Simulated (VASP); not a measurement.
Set up this calculation in VASP 6.6.1, as the native input.

| Property | Result |
| --- | --- |
| Task | single point |
| Functional | PBE |
| Dispersion | D3(BJ) |
| Potentials or basis | VASP PAW PBE potentials, release 64 (Al, As) |
| Cutoff | 400 eV |
| k mesh | 9 × 9 × 1 |
| Occupations | gaussian, width 0.02 eV |
| Spin | no spin polarisation |
| Dipole correction | yes |
| Further INCAR settings | ALGO = Normal; EDIFF = 1e-06; NBANDS = 11; NELMDL = -8 |

The structure of AlAs lies in POSCAR:

```
AlAs
1.0
    4.0381638297      0.0000000000      0.0000000000
   -2.0190819148      3.4971524611      0.0000000000
    0.0000000000      0.0000000000     28.0000000000
Al As
1 1
Direct
    0.3333333333      0.6666666667      0.5081899766
    0.6666666667      0.3333333333      0.4918100234
```

The input as run:

INCAR

```
PREC = Accurate
ENCUT = 400
EDIFF = 1E-6
ISMEAR = 0
SIGMA = 0.02
LREAL = F
LASPH = T
NELM = 120
ALGO = Normal
ISIF = 2
LWAVE = F
LCHARG = F
LDIPOL = T
IDIPOL = 3
DIPOL = 0.5 0.5 0.500
GGA = PE
IVDW = 12
NBANDS = 11
GGA_COMPAT = F
NELMDL = -8
```

KPOINTS

```
regular mesh
0
Gamma
  9 9 1
```

Potentials or basis: VASP PAW PBE potentials, release 64 (Al, As).

Run with:

```console
$ cat potpaw_PBE.64/Al/POTCAR potpaw_PBE.64/As/POTCAR > POTCAR
$ mpirun -np 1 vasp_std > vasp.out
```

Results of the run:

```
Largest force              : 0.003 eV/Å
Band gap on the k mesh     : 1.80 eV, indirect (least direct gap 2.15 eV)
Dispersion energy per atom : -0.132 eV
```

Wall time 49 s on 1 thread of Intel(R) Xeon(R) 6975P-C (Granite Rapids) (shared host), peak memory 0.38 GiB.
